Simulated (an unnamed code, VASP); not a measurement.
**Two plane-wave programs on KF**

```
K F
1.0
     0.00000    2.68196    2.68196
     2.68196    0.00000    2.68196
     2.68196    2.68196    0.00000
K F
1 1
Direct
  0.00000 0.00000 0.00000
  0.50000 0.50000 0.50000
```

Alike in both runs: task single point; functional PBE; k mesh 8 × 8 × 8; occupations gaussian, width 0.02 eV; no spin polarisation.

|  | VASP | unnamed code |
| --- | --- | --- |
| version | VASP 6.6.1 | unnamed code |
| potentials or method | VASP PAW PBE potentials, release 64 (K_sv, F) | scalar-relativistic, plane waves, PAW |
| plane-wave cutoff (eV) | 600 | 420 |
| valence electrons in the cell | 16 | 16 |

VASP gave:

```
gap on the k mesh at the Fermi level (eV) : 6.11
pressure (GPa)                            : 1.0
```

Which values does the unnamed code return?

gap on the k mesh at the Fermi level (eV): 6.12; pressure (GPa): 1.0.

The unnamed code's warnings: stress scf threshold loose.

How long it took:

- unnamed code: 0.59 s of wall time on 1 thread of an Intel Xeon 6975P-C (Granite Rapids), started by `dft run input.yaml --threads 1 --pin off --max-ram 2560MiB --backend cpu --events-out ev --progress --plain --runs-dir out`.

Each run was timed once on a shared host, so it is rough. A run may also have computed things that aren't shown. The unnamed code was a development build.
